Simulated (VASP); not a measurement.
# Zn2CdO3 (I-4m2) in VASP: single point with PBE

Aim: the single point of Zn2CdO3 with PBE.

All numbers are computed with VASP 6.6.1; they aren't measurements. Logs are shortened: lines on timing, memory, paths and dates and some standing lists are left out, and cuts for length are marked.

**1. The cell of the first run**

The structure is tetragonal, space group I-4m2 (No. 119). The conventional cell has a = 3.363 Å, b = 3.363 Å, c = 14.520 Å, α = 90.00°, β = 90.00°, γ = 90.00°. Zn (site symmetry 2mm) has 4 O at 2.01 Å within 2.7 Å. Within 2.9 Å of Cd (site symmetry -4m2) lie 4 O at 2.21 Å. O (site symmetry 2mm) has 2 Zn at 2.01 Å and 2 Cd at 2.21 Å within 2.7 Å. Within 2.7 Å of O (site symmetry -4m2) lie 4 Zn at 2.01 Å.

**2. Single point, PBE**

File INCAR:

```
SYSTEM = Zn2CdO3
  PREC = Accurate
  ENCUT = 520
  EDIFF = 1E-7
  ISMEAR = 0
  SIGMA = 0.01
  LREAL = .False.
  LASPH = .True.
  NELM = 80
  ALGO = Normal
  ISIF = 2
  LWAVE = .False.
  LCHARG = .False.
  GGA = PE
  NBANDS = 36
```

File KPOINTS:

```
Automatic mesh
0
Gamma
  14 14 14
  0 0 0
```

File POSCAR:

```
Zn2CdO3
1.0
   -1.6815857000      1.6815857000      7.2598479000
    1.6815857000     -1.6815857000      7.2598479000
    1.6815857000      1.6815857000     -7.2598479000
Zn Cd O
2 1 3
Direct
    0.8257080000      0.8257080000      0.0000000000
    0.1742920000      0.1742920000      0.0000000000
    0.5000000000      0.5000000000      0.0000000000
    0.4012630000      0.9012630000      0.5000000000
    0.0987370000      0.5987370000      0.5000000000
    0.7500000000      0.2500000000      0.5000000000
```

Potentials or basis: VASP PAW PBE potentials, release 64 (Zn, Cd, O).

Run with:

```bash
cat potpaw_PBE.64/Zn/POTCAR potpaw_PBE.64/Cd/POTCAR potpaw_PBE.64/O/POTCAR > POTCAR
mpirun -np 1 vasp_std > vasp.out
```

OUTCAR:

```text
SYSTEM = Zn2CdO3
   PREC = Accurate
   ENCUT = 520
   EDIFF = 1E-7
   ISMEAR = 0
   LREAL = .False.
   LASPH = .True.
   NELM = 80
   ISIF = 2
   GGA = PE

 ion  position               nearest neighbor table
   1  0.826  0.826  0.000-   4 2.01   4 2.01   6 2.01   6 2.01
   2  0.174  0.174  0.000-   5 2.01   5 2.01   6 2.01   6 2.01
   3  0.500  0.500  0.000-   4 2.21   5 2.21   5 2.21   4 2.21
   4  0.401  0.901  0.500-   1 2.01   1 2.01   3 2.21   3 2.21
   5  0.099  0.599  0.500-   2 2.01   2 2.01   3 2.21   3 2.21
   6  0.750  0.250  0.500-   1 2.01   2 2.01   1 2.01   2 2.01

  LATTYP: Found a body centered tetragonal cell.
 ALAT       =     3.3631714000
 C/A-ratio  =     4.3172631047

  Lattice vectors:

 A1 = (  -1.6815857000,   1.6815857000,   7.2598479000)
 A2 = (   1.6815857000,  -1.6815857000,   7.2598479000)
 A3 = (   1.6815857000,   1.6815857000,  -7.2598479000)

Analysis of symmetry for initial positions (statically):
=====================================================================
 Subroutine PRICEL returns:
 Original cell was already a primitive cell.

 Routine SETGRP: Setting up the symmetry group for a
 body centered tetragonal supercell.

 Subroutine GETGRP returns: Found  8 space group operations
 (whereof  8 operations were pure point group operations)
 out of a pool of 16 trial point group operations.

The static configuration has the point symmetry D_2d.

Analysis of symmetry for dynamics (positions and initial velocities):
=====================================================================
 Subroutine PRICEL returns:
 Original cell was already a primitive cell.

 Routine SETGRP: Setting up the symmetry group for a
 body centered tetragonal supercell.

 Subroutine GETGRP returns: Found  8 space group operations
 (whereof  8 operations were pure point group operations)
 out of a pool of 16 trial point group operations.

The dynamic configuration has the point symmetry D_2d.

 Subroutine INISYM returns: Found  8 space group operations
 (whereof  8 operations are pure point group operations),
 and found     1 'primitive' translations

----------------------------------------------------------------------------------------

                                     Primitive cell

  volume of cell :      82.1156

  direct lattice vectors                    reciprocal lattice vectors
    -1.681585700  1.681585700  7.259847900     0.000000000  0.297338399  0.068871966
     1.681585700 -1.681585700  7.259847900     0.297338399  0.000000000  0.068871966
     1.681585700  1.681585700 -7.259847900     0.297338399  0.297338399  0.000000000

  length of vectors
     7.639427496  7.639427496  7.639427496     0.305210536  0.305210536  0.420499997

  position of ions in fractional coordinates (direct lattice)
     0.825708000  0.825708000  0.000000000
     0.174292000  0.174292000  0.000000000
     0.500000000  0.500000000  0.000000000
     0.401263000  0.901263000  0.500000000
     0.098737000  0.598737000  0.500000000
     0.750000000  0.250000000  0.500000000

  ion indices of the primitive-cell ions
   primitive index   ion index
                 1           1
                 2           2
                 3           3
                 4           4
                 5           5
                 6           6

----------------------------------------------------------------------------------------

 KPOINTS: Automatic mesh

Automatic generation of k-mesh.
 Grid dimensions read from file:
 generate k-points for:   14   14   14

 Generating k-lattice:

  Cartesian coordinates                     Fractional coordinates (reciprocal lattice)
     0.000000000  0.021238457  0.004919426     0.071428571  0.000000000 -0.000000000
     0.021238457  0.000000000  0.004919426     0.000000000  0.071428571 -0.000000000
     0.021238457  0.021238457  0.000000000     0.000000000  0.000000000  0.071428571

  Length of vectors
     0.021800753  0.021800753  0.030035714

  Shift w.r.t. Gamma in fractional coordinates (k-lattice)
     0.000000000  0.000000000  0.000000000

 Subroutine IBZKPT returns following result:
 ===========================================

 Found    244 irreducible k-points:

 Following reciprocal coordinates:
            Coordinates               Weight
  0.000000  0.000000  0.000000      1.000000
  0.071429  0.000000 -0.000000      8.000000
  0.142857  0.000000 -0.000000      8.000000
  0.214286  0.000000 -0.000000      8.000000
  0.285714  0.000000 -0.000000      8.000000
  0.357143  0.000000 -0.000000      8.000000
[... 16 lines left out ...]
  0.214286  0.142857 -0.000000     16.000000
  0.285714  0.142857 -0.000000     16.000000
 [... further k-points ...]
   k-points           NKPTS =    244   k-points in BZ     NKDIM =    244   number of bands    NBANDS=     36
   number of dos      NEDOS =    301   number of ions     NIONS =      6
   total plane-waves  NPLWV = 216000
   dimension x,y,z NGX =    60 NGY =   60 NGZ =   60
   dimension x,y,z NGXF=   120 NGYF=  120 NGZF=  120
   ions per type =               2   1   3
   NGX,Y,Z   is equivalent  to a cutoff of  13.06, 13.06, 13.06 a.u.
   NGXF,Y,Z  is equivalent  to a cutoff of  26.11, 26.11, 26.11 a.u.
 SYSTEM =  Zn2CdO3
   PREC   = accura    normal or accurate (medium, high low for compatibility)
   ISTART =      0    job   : 0-new  1-cont  2-samecut
   ICHARG =      2    charge: 1-file 2-atom 10-const
   ISPIN  =      1    spin polarized calculation?
   LNONCOLLINEAR =      F non collinear calculations
   LSORBIT =      F    spin-orbit coupling
   LASPH  =      T    aspherical Exc in radial PAW
   ENCUT  =  520.0 eV  38.22 Ry    6.18 a.u.  14.20 14.20 14.20*2*pi/ulx,y,z
   NELM   =     80;   NELMIN=  2; NELMDL= -5     # of ELM steps
   EDIFF  = 0.1E-06   stopping-criterion for ELM
   LREAL  =      F    real-space projection
   EDIFFG = 0.1E-05   stopping-criterion for IOM
   NSW    =      0    number of steps for IOM
   IBRION =     -1    ionic relax: 0-MD 1-quasi-New 2-CG
   NFREE  =      0    steps in history (QN), initial steepest desc. (CG)
   ISIF   =      2    stress and relaxation
   ISYM   =      2    0-nonsym 1-usesym 2-fastsym
   POTIM  = 0.5000    time-step for ionic-motion
   TEBEG  =    0.0;   TEEND  =   0.0 temperature during run
   PSTRESS=    0.0 pullay stress
   NELECT =      54.0000    total number of electrons
   NUPDOWN=      -1.0000    fix difference up-down
   EMIN   =  10.00;   EMAX   =-10.00  energy-range for DOS
   EFERMI =   0.00;   METHOD = LEGACY
   ISMEAR =     0;   SIGMA  =   0.01  broadening in eV -4-tet -1-fermi 0-gaus
   EFERMI_NEDOS =   21; number of points for ismear=-14 and -15
   IALGO  =     38    algorithm
   IMIX   =      4    mixing-type and parameters
     AMIX     =   0.40;   BMIX     =  1.00
     AMIX_MAG =   1.60;   BMIX_MAG =  1.00
  volume/ion in A,a.u.               =      13.69        92.36
  Fermi-wavevector in a.u.,A,eV,Ry     =   1.423631  2.690273 27.575288  2.026727
  Thomas-Fermi vector in A             =   2.544208
   LORBIT       =      0    0 simple, 1 ext, 2 COOP (PROOUT), +10 PAW based schemes
   GGA     = PE    functional components
   LHFCALC =     F    Hartree Fock is set to
   AEXX    =    0.0000 exact exchange contribution
   IVDW    =     0    specifies the selected vdW correction
   LEPSILON=     F    determine dielectric tensor
   LRPA    =     F    only Hartree local field effects (RPA)
 non-spin polarized calculation
 Gauss-broadening in eV      SIGMA  =   0.01
  energy-cutoff  :      520.00
  volume of cell :       82.12
 maximum number of plane-waves:      2233
 NGX is ok and might be reduce to    60

 number of electron      53.9999992 magnetization

 Free energy of the ion-electron system (eV)
  ---------------------------------------------------
  ext. energy  EPLUGINS =         0.00000000
  ---------------------------------------------------
  free energy    TOTEN  =       -25.42015723 eV

  energy without entropy =      -25.42015723  energy(sigma->0) =      -25.42015723

 E-fermi :   0.8031     XC(G=0): -10.5151

 val. band max:        0.6867629900   @ k =   0.0000   0.0000   0.0000
 cond. band min:       0.8422391347   @ k =   0.0000   0.0000   0.0000
 fundamental gap:      0.1554761448
 Fermi energy:         0.8031117807

 k-point     1 :       0.0000    0.0000    0.0000
  band No.  band energies     occupation
      1     -16.7756      2.00000
      2     -16.2606      2.00000
      3     -16.1546      2.00000
      4      -6.5574      2.00000
      5      -6.1623      2.00000
      6      -6.1618      2.00000
[... 28 lines left out ...]
     35      13.0042      0.00000
     36      13.0042      0.00000

 k-point     2 :       0.0714    0.0000   -0.0000
  band No.  band energies     occupation
      1     -16.7584      2.00000
      2     -16.2582      2.00000
      3     -16.1496      2.00000
      4      -6.5368      2.00000
      5      -6.2016      2.00000
      6      -6.1576      2.00000
[... 28 lines left out ...]
     35      13.0503      0.00000
     36      13.3010      0.00000

 k-point     3 :       0.1429    0.0000   -0.0000
  band No.  band energies     occupation
      1     -16.7088      2.00000
      2     -16.2506      2.00000
      3     -16.1372      2.00000
      4      -6.4867      2.00000
      5      -6.2222      2.00000
      6      -6.1459      2.00000
[... 28 lines left out ...]
     35      12.7824      0.00000
     36      13.1688      0.00000

 k-point     4 :       0.2143    0.0000   -0.0000
  band No.  band energies     occupation
      1     -16.6331      2.00000
      2     -16.2375      2.00000
      3     -16.1245      2.00000
      4      -6.4374      2.00000
      5      -6.2116      2.00000
      6      -6.1288      2.00000
[... 28 lines left out ...]
     35      12.3966      0.00000
     36      13.2566      0.00000

 k-point     5 :       0.2857    0.0000   -0.0000
  band No.  band energies     occupation
      1     -16.5409      2.00000
      2     -16.2215      2.00000
      3     -16.1189      2.00000
      4      -6.4075      2.00000
      5      -6.1720      2.00000
      6      -6.1094      2.00000
[... 655 lines left out ...]
 k-point    22 :       0.1429    0.1429   -0.0000
  band No.  band energies     occupation
      1     -16.6424      2.00000
      2     -16.2508      2.00000
      3     -16.1107      2.00000
      4      -6.3960      2.00000
      5      -6.2570      2.00000
      6      -6.1241      2.00000
[... 28 lines left out ...]
     35      12.1288      0.00000
     36      13.0154      0.00000

 k-point    23 :       0.2143    0.1429   -0.0000
  band No.  band energies     occupation
      1     -16.5705      2.00000
      2     -16.2352      2.00000
      3     -16.0982      2.00000
      4      -6.3349      2.00000
      5      -6.2474      2.00000
      6      -6.1003      2.00000
[... 28 lines left out ...]
     35      11.5489      0.00000
     36      12.7121      0.00000

 k-point    24 :       0.2857    0.1429   -0.0000
  band No.  band energies     occupation
      1     -16.4846      2.00000
      2     -16.2132      2.00000
      3     -16.0940      2.00000
      4      -6.3173      2.00000
      5      -6.1861      2.00000
      6      -6.0744      2.00000
[... 28 lines left out ...]
     35      11.3057      0.00000
     36      12.6583      0.00000

 [... further k-points ...]

------------------------ aborting loop because EDIFF is reached ----------------------------------------

  FORCE on cell =-STRESS in cart. coord.  units (eV):
  Direction    XX          YY          ZZ          XY          YZ          ZX
  --------------------------------------------------------------------------------------
  -------------------------------------------------------------------------------------
  Total        0.4917692      0.4917692      0.5445395      0.0000000      0.0000000      0.0000000
  in kB        9.5950305      9.5950305     10.6246454      0.0000000      0.0000000      0.0000000
  external PRESSURE =       9.9382355 kB  Pullay stress =       0.0000000 kB

 VOLUME and BASIS-vectors are now :
 -----------------------------------------------------------------------------
  energy-cutoff  :      520.00
  volume of cell :       82.12
      direct lattice vectors                 reciprocal lattice vectors
    -1.681585700  1.681585700  7.259847900     0.000000000  0.297338399  0.068871966
     1.681585700 -1.681585700  7.259847900     0.297338399  0.000000000  0.068871966
     1.681585700  1.681585700 -7.259847900     0.297338399  0.297338399  0.000000000

 POSITION                                       TOTAL-FORCE (eV/Angst)
 -----------------------------------------------------------------------------------
      0.00000      0.00000     11.98903        -0.000000      0.000000      0.001968
      0.00000      0.00000      2.53067        -0.000000      0.000000     -0.001968
      0.00000      0.00000      7.25985        -0.000000      0.000000     -0.000000
      1.68159      0.00000      5.82622         0.000000     -0.000000     -0.046543
      1.68159     -0.00000      1.43363         0.000000     -0.000000      0.046543
      0.00000      1.68159      3.62992        -0.000000      0.000000      0.000000
 -----------------------------------------------------------------------------------
    total drift:                                0.000000     -0.000000     -0.000000

  FREE ENERGIE OF THE ION-ELECTRON SYSTEM (eV)
  ---------------------------------------------------
  free  energy   TOTEN  =       -25.4201572278 eV

  energy  without entropy=      -25.4201572278  energy(sigma->0) =      -25.42015723
```

Wall time 30 min (1 thread of AMD EPYC 9R45 (Zen 5), shared host); peak memory 0.92 GiB.

What came out:

```yaml
Free_energy: -25.4202 eV
Pressure: 1.0 GPa
Largest_force: 0.047 eV/Å
Band_gap_on_the_k_mesh: 0.16 eV
```

Forces on the atoms (eV/Å):
```
Zn   0.000  0.000  0.002
Zn   0.000  0.000 -0.002
Cd   0.000  0.000  0.000
O    0.000  0.000 -0.047
O    0.000  0.000  0.047
O    0.000  0.000  0.000
```

Caveat: semilocal functionals underestimate gaps, and a narrow one can read as zero. A k mesh can miss the band edges.
